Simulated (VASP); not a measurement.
# ZrS2 in VASP: single point with PBE+D3(BJ)

Aim: the single point of ZrS2 with PBE+D3(BJ).

All numbers are computed with VASP 6.6.1; they aren't measurements. Logs are shortened: lines on timing, memory, paths and dates and some standing lists are left out, and cuts for length are marked.

## (1) The cell of the first run

The cell holds a slab with vacuum, 9 atoms: a = 6.183 Å, b = 6.183 Å, c = 21.100 Å, α = 90.00°, β = 90.00°, γ = 120.00°.

## (2) Single point, PBE+D3(BJ)

Contents of INCAR:

```
PREC     = Accurate       # precision mode
ENCUT    = 400            # plane-wave cutoff, eV
EDIFF    = 1E-6           # SCF threshold, eV
ISMEAR   = 0              # smearing method
SIGMA    = 0.04           # smearing width, eV
LREAL    = F              # projectors in reciprocal space
LASPH    = T              # aspherical terms in the spheres
NELM     = 120            # most SCF steps
ALGO     = Normal         # electronic algorithm
ISIF     = 2              # what is computed and relaxed
LWAVE    = F              # write WAVECAR
LCHARG   = F              # write CHGCAR
LDIPOL   = T            
IDIPOL   = 3            
DIPOL    = 0.5 0.5 0.423
GGA      = PE             # functional
IVDW     = 12             # dispersion correction
NBANDS   = 46             # bands
GGA_COMPAT= F            
NELMDL   = -8
```

Contents of KPOINTS:

```
regular mesh
0
Gamma
  6 6 1
```

Contents of POSCAR:

```
ZrS2
1.0
    0.0000000281      6.1825495700      0.0000000000
   -5.3542450018     -3.0912747607      0.0000000000
    0.0000000000      0.0000000000     21.1000000000
S Zr
6 3
Direct
    0.6666670000      0.6666670000      0.3523959974
    0.3338001678      1.0011197280      0.3523944505
    0.9993856275      0.3338309127      0.3523987950
    0.3325747059      0.3340680930      0.4941776361
    1.0008701404      0.6679431485      0.4941831605
    0.6664214045      0.9996230014      0.4941788120
    0.3332946203      0.6672142282      0.4229091665
   -0.0000501239      0.0005314579      0.4231920390
    0.6666178274      0.3338651346      0.4233274266
```

Potentials or basis: VASP PAW PBE potentials, release 64 (S, Zr_sv).

Started as:

```console
$ cat potpaw_PBE.64/S/POTCAR potpaw_PBE.64/Zr_sv/POTCAR > POTCAR
$ mpirun -np 1 vasp_std > vasp.out
```

OUTCAR:

```text
PREC = Accurate
   ENCUT = 400
   EDIFF = 1E-6
   ISMEAR = 0
   LREAL = F
   LASPH = T
   NELM = 120
   ISIF = 2
   GGA = PE
   IVDW = 12
   NELMDL = -8
 IVDW          = 12

 ion  position               nearest neighbor table
   1  0.667  0.667  0.352-   7 2.54   9 2.54   8 2.55
   2  0.334  0.001  0.352-   7 2.54   9 2.54   8 2.55
   3  0.999  0.334  0.352-   7 2.54   9 2.54   8 2.55
   4  0.333  0.334  0.494-   8 2.55   7 2.55   9 2.55
   5  0.001  0.668  0.494-   8 2.55   7 2.55   9 2.55
   6  0.666  1.000  0.494-   8 2.55   7 2.55   9 2.55
   7  0.333  0.667  0.423-   3 2.54   1 2.54   2 2.54   6 2.55   4 2.55   5 2.55   9 3.57   8 3.57
                             8 3.57   9 3.57   9 3.57   8 3.57
   8  1.000  0.001  0.423-   5 2.55   6 2.55   4 2.55   2 2.55   1 2.55   3 2.55   7 3.57   7 3.57
                             9 3.57   9 3.57   9 3.57   7 3.57
   9  0.667  0.334  0.423-   1 2.54   3 2.54   2 2.54   4 2.55   6 2.55   5 2.55   7 3.57   8 3.57
                             8 3.57   8 3.57   7 3.57   7 3.57

  LATTYP: Found a hexagonal cell.
 ALAT       =     6.1825495700
 C/A-ratio  =     3.4128315125

  Lattice vectors:

 A1 = (   0.0000000281,   6.1825495700,   0.0000000000)
 A2 = (  -5.3542450018,  -3.0912747607,   0.0000000000)
 A3 = (   0.0000000000,   0.0000000000,  21.1000000000)

Analysis of symmetry for initial positions (statically):
=====================================================================
 Subroutine PRICEL returns:
 Original cell was already a primitive cell.

 Routine SETGRP: Setting up the symmetry group for a
 hexagonal supercell.

 Subroutine GETGRP returns: Found  1 space group operations
 (whereof  1 operations were pure point group operations)
 out of a pool of 24 trial point group operations.

The static configuration has the point symmetry C_1 .

Analysis of symmetry for dynamics (positions and initial velocities):
=====================================================================
 Subroutine PRICEL returns:
 Original cell was already a primitive cell.

 Routine SETGRP: Setting up the symmetry group for a
 hexagonal supercell.

 Subroutine GETGRP returns: Found  1 space group operations
 (whereof  1 operations were pure point group operations)
 out of a pool of 24 trial point group operations.

The dynamic configuration has the point symmetry C_1 .

 Subroutine INISYM returns: Found  1 space group operations
 (whereof  1 operations are pure point group operations),
 and found     1 'primitive' translations

[... 120 lines left out ...]
   IALGO  =     38    algorithm
   IMIX   =      4    mixing-type and parameters
     AMIX     =   0.40;   BMIX     =  1.00
     AMIX_MAG =   1.60;   BMIX_MAG =  1.00
  volume/ion in A,a.u.               =      77.61       523.72
  Fermi-wavevector in a.u.,A,eV,Ry     =   0.767602  1.450558  8.016732  0.589213
  Thomas-Fermi vector in A             =   1.868194
   LORBIT       =      0    0 simple, 1 ext, 2 COOP (PROOUT), +10 PAW based schemes
   GGA     = PE    functional components
   LHFCALC =     F    Hartree Fock is set to
   AEXX    =    0.0000 exact exchange contribution
   IVDW    =    12    specifies the selected vdW correction
   LEPSILON=     F    determine dielectric tensor
   LRPA    =     F    only Hartree local field effects (RPA)
 non-spin polarized calculation
 Gauss-broadening in eV      SIGMA  =   0.04
  energy-cutoff  :      400.00
  volume of cell :      698.47
 maximum number of plane-waves:     12720
   NGX = 21   NGY = 21   NGZ = 69

 dipolmoment           0.000000      0.000000     -0.000000 electrons x Angstroem

 number of electron      71.9999994 magnetization

 dipolmoment           0.000000      0.000000      0.003609 electrons x Angstroem

 Free energy of the ion-electron system (eV)
  ---------------------------------------------------
  ext. energy  EPLUGINS =         0.00000000
  ---------------------------------------------------
  free energy    TOTEN  =       -64.09235591 eV

  energy without entropy =      -64.09235591  energy(sigma->0) =      -64.09235591

 E-fermi :  -2.7902     XC(G=0):  -3.2069

 val. band max:       -3.0565486006   @ k =   0.0000   0.0000   0.0000
 cond. band min:      -2.2354570231   @ k =   0.5000  -0.0000   0.0000
 fundamental gap:      0.8210915775
 Fermi energy:        -2.7901744282

 k-point     1 :       0.0000    0.0000    0.0000
  band No.  band energies     occupation
      1     -51.8974      2.00000
      2     -51.8682      2.00000
      3     -51.8645      2.00000
      4     -30.0357      2.00000
      5     -30.0357      2.00000
      6     -30.0327      2.00000
[... 969 lines left out ...]
     45       0.4183      0.00000
     46       2.2177      0.00000

------------------------ aborting loop because EDIFF is reached ----------------------------------------

 vacuum level on the upper side and lower side of the slab       (xc-potential included)        -0.107        -0.128

 Edisp (eV)   -2.30247

 E8    (eV) :    -1.0442

  FORCE on cell =-STRESS in cart. coord.  units (eV):
  Direction    XX          YY          ZZ          XY          YZ          ZX
  --------------------------------------------------------------------------------------
  -------------------------------------------------------------------------------------
  Total       4.37058     4.37084    -0.15190     0.00032    -0.00034     0.00093
  in kB      10.02540    10.02599    -0.34844     0.00075    -0.00077     0.00213
  external pressure =        6.57 kB  Pullay stress =        0.00 kB

 VOLUME and BASIS-vectors are now :
 -----------------------------------------------------------------------------
  energy-cutoff  :      400.00
  volume of cell :      698.47
      direct lattice vectors                 reciprocal lattice vectors
     0.000000028  6.182549570  0.000000000    -0.093383847  0.161745570  0.000000000
    -5.354245002 -3.091274761  0.000000000    -0.186767696  0.000000001  0.000000000
     0.000000000  0.000000000 21.100000000     0.000000000  0.000000000  0.047393365

 POSITION                                       TOTAL-FORCE (eV/Angst)
 -----------------------------------------------------------------------------------
     -3.56950      2.06085      7.43556        -0.013058      0.002035     -0.026745
     -0.00600      2.06027      7.43552         0.004498     -0.011401     -0.026531
     -1.78741      5.14679      7.43561         0.008384      0.009587     -0.027033
     -1.78868      1.02346     10.42715         0.000811      0.028598     -0.027163
     -3.57633     -2.05942     10.42726         0.025340     -0.014965     -0.028112
     -5.35223      1.03007     10.42717        -0.025713     -0.013648     -0.027114
     -3.57243     -0.00193      8.92338         0.000618     -0.000453      0.051205
     -0.00285      6.18060      8.92935        -0.000336      0.000060      0.035129
     -1.78760      3.08933      8.93221        -0.000543      0.000188      0.076364
 -----------------------------------------------------------------------------------
    total drift:                                0.000020      0.000007      0.000049

  FREE ENERGIE OF THE ION-ELECTRON SYSTEM (eV)
  ---------------------------------------------------
  free  energy   TOTEN  =       -66.3948212768 eV

  energy  without entropy=      -66.3948212768  energy(sigma->0) =      -66.39482128

 vacuum level on the upper side and lower side of the slab         3.091         3.069
```

OSZICAR:

```text
N       E                     dE             d eps       ncg     rms          rms(c)
DAV:   1     0.574468175717E+03    0.57447E+03   -0.27667E+04  2360   0.998E+02
DAV:   2     0.812768593066E+01   -0.56634E+03   -0.55764E+03  2544   0.266E+02
DAV:   3    -0.650384370481E+02   -0.73166E+02   -0.72722E+02  2420   0.871E+01
[... 20 lines left out ...]
DAV:  24    -0.640923460121E+02   -0.10560E-04   -0.52028E-07  1518   0.172E-03    0.159E-03
DAV:  25    -0.640923489676E+02   -0.29555E-05   -0.10069E-07  1290   0.870E-04    0.114E-03
DAV:  26    -0.640923526366E+02   -0.36691E-05   -0.12502E-07  1392   0.766E-04    0.359E-04
DAV:  27    -0.640923553786E+02   -0.27419E-05   -0.73182E-08  1308   0.596E-04    0.341E-04
DAV:  28    -0.640923559146E+02   -0.53601E-06   -0.16222E-08  1280   0.294E-04
   1 F= -.66394821E+02 E0= -.66394821E+02  d E =-.688855E-22
```

stdout:

```text
POSCAR found type information on POSCAR S Zr
 POSCAR found :  2 types and       9 ions
 scaLAPACK will be used
 LDA part: xc-table for (Slater+PW92), standard interpolation
 POSCAR, INCAR and KPOINTS ok, starting setup
 FFT: planning ... GRIDC
 FFT: planning ... GRID_SOFT
 FFT: planning ... GRID
 WAVECAR not read
 entering main loop
```

Run time: 22 min. Hardware: 1 thread of Intel Xeon 8259CL, shared host; peak memory 0.69 GiB.

Results:

* Free energy: -66.3948 eV
* Largest force: 0.076 eV/Å
* Band gap on the k mesh: 0.82 eV
* Dispersion energy per atom: -0.256 eV

Forces in eV/Å, atoms in the order of the input:
```
S   -0.013  0.002 -0.027
S    0.004 -0.011 -0.027
S    0.008  0.010 -0.027
S    0.001  0.029 -0.027
S    0.025 -0.015 -0.028
S   -0.026 -0.014 -0.027
Zr   0.001  0.000  0.051
Zr   0.000  0.000  0.035
Zr  -0.001  0.000  0.076
```

Levels at points of the mesh, in eV from the valence-band top:
```
           k point  band 32  band 33  band 34  band 35  band 36  band 37  band 38  band 39  band 40  band 41
(0.00, 0.00, 0.00)    -1.79    -1.78    -1.14     0.00     0.00     1.65     1.65     2.32     2.58     2.59
(0.50, 0.00, 0.00)    -1.69    -1.38    -0.92    -0.71    -0.71     0.82     1.97     1.97     2.22     2.22
(0.00, 0.50, 0.00)    -1.69    -1.38    -0.92    -0.71    -0.71     0.82     1.97     1.97     2.22     2.22
(0.50, 0.50, 0.00)    -1.69    -1.38    -0.92    -0.71    -0.71     0.82     1.97     1.97     2.22     2.22
```
